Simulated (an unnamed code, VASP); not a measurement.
**One calculation of AlN, two programs**

```
Al N
1.0
     3.03200    0.00000    0.00000
    -1.51600    2.62579    0.00000
     0.00000    0.00000   28.00000
Al N
1 1
Direct
  0.33333 0.66667 0.51275
  0.66667 0.33333 0.48725
```

Alike in both runs: task single point; functional revPBE; k mesh 9 × 9 × 1; occupations gaussian, width 0.02 eV; no spin polarisation.

|  | VASP | unnamed code |
| --- | --- | --- |
| version | VASP 6.6.1 | unnamed code |
| potentials or method | VASP PAW PBE potentials, release 64 (Al, N) | scalar-relativistic, plane waves, PAW |
| plane-wave cutoff (eV) | 520 | 420 |
| valence electrons in the cell | 8 | 8 |

The unnamed code gave:

* gap on the k mesh at the Fermi level (eV): 0.69
* rms of the force components (eV/Å): 2.331

Q: Estimate VASP's values.

A: gap on the k mesh at the Fermi level (eV): 0.68; rms of the force components (eV/Å): 2.346.

VASP's potentials were made for PBE, not for revPBE. Atom by atom the forces differ by 0.015 eV/Å (rms over components). The functional is the same, so the differences come from potentials, cutoffs and numerics.

Run times:

- unnamed code: 6.2 s of wall time on 1 thread of an Arm Neoverse V2, started by `dft run input.yaml --threads 1 --pin off --max-ram 3072MiB --backend cpu --events-out ev --progress --plain --runs-dir out`.

Each time is that of a single run on a host shared with other jobs, which can slow it. A run may also have computed things that aren't shown. The unnamed code was a development build.
